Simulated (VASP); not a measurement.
Input of a VASP 6.6.1 run:

Contents of INCAR:

```
SYSTEM = Rb
  PREC = Accurate
  ENCUT = 520
  EDIFF = 1E-7
  ISMEAR = 0
  SIGMA = 0.15
  LREAL = .FALSE.
  LASPH = .TRUE.
  NELM = 80
  ALGO = Fast
  ISIF = 2
  LWAVE = .FALSE.
  LCHARG = .FALSE.
  NBANDS = 10
```

File KPOINTS:

```
Automatic mesh
0
G
  12 12 12
  0 0 0
```

Contents of POSCAR:

```
Rb
1.0
   -2.8060000000      2.9374611000      2.9374611000
    2.8060000000     -2.6745389000      2.6745389000
    2.8060000000      2.6745389000     -2.6745389000
Rb
1
Direct
    0.0000000000      0.0000000000      0.0000000000
```

Potentials or basis: VASP PAW LDA potentials, release 64 (Rb_sv).

Command:

```sh
$ cat potpaw_LDA.64/Rb_sv/POTCAR > POTCAR
$ mpirun -np 1 vasp_std > vasp.out
```

Q: Estimate the pressure.

A: -0.3 GPa.

Q: What does it give for the band gap on the k mesh?

A: Zero (an odd number of electrons rules out a gap without spin polarisation).

Stress tensor (GPa, compression positive):
```
-0.34  0.00  0.00
 0.00 -0.35 -0.15
 0.00 -0.15 -0.35
```

Caveat: the cell differs from its parent crystal (strain +0.0937 x Voigt [0, 0, 0, 1, 0, 0]).

Timing: the LDA single point behind this took 97 s (wall time) on one MPI rank of Intel Xeon 6975P-C (Granite Rapids). The host was shared, so the time is rough.
